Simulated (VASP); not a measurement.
Write the native input for VASP 6.6.1 that does the following.

```
Task                   : electric field gradients
Functional             : PBE
Potentials or basis    : VASP PAW PBE potentials, release 64 (F)
Cutoff                 : 520 eV
k mesh                 : 18 × 18 × 18
Occupations            : fermi-dirac, width 0.05 eV
Spin                   : no spin polarisation
Dipole correction      : no
Further INCAR settings : ALGO = Normal; EDIFF = 1e-08; NBANDS = 10
```

The structure of F lies in POSCAR:

```
F
1.0
   -1.3199887533      1.3199887533      1.3608131478
    1.3199887533     -1.3199887533      1.3608131478
    1.3199887533      1.3199887533     -1.3608131478
F
1
Direct
    0.0000000000      0.0000000000      0.0000000000
```

This cell differs from its parent crystal: x and y stretched by -3 %, z held.

The input as run:

INCAR

```
ALGO = Normal
EDIFF = 1E-8
ENCUT = 520
GGA = PE
GGA_COMPAT = False
ISIF = 2
ISMEAR = -1
LASPH = True
LCHARG = False
LEFG = True
LREAL = False
LWAVE = False
NBANDS = 10
NELM = 120
PREC = Accurate
SIGMA = 0.05
```

KPOINTS

```
k-points
0
Gamma
  18 18 18
```

Potentials or basis: VASP PAW PBE potentials, release 64 (F).

Command:

```sh
$ cat potpaw_PBE.64/F/POTCAR > POTCAR
$ mpirun -np 1 vasp_std > vasp.out
```

It gave:

```json
{
  "Pressure": "3.1 GPa",
  "Band gap on the k mesh": "zero (an odd number of electrons rules out a gap without spin polarisation)",
  "Largest electric field gradient by atom": "F +9.1 V/Å²"
}
```

Caveat: the cell differs from its parent crystal (x and y stretched by -3 %, z held); the cell stands under pressure; the nearest neighbours stand farther apart than a usual bond; without QUAD_EFG the Cq values of the log hold for a quadrupole moment of 1 mb, not for the nuclei; an odd number of electrons without spin polarisation forces a metal; a magnetic or distorted state may lie lower.

Wall time 36 s on 1 thread of Intel(R) Xeon(R) Processor (Emerald Rapids) (shared host), peak memory 0.14 GiB.
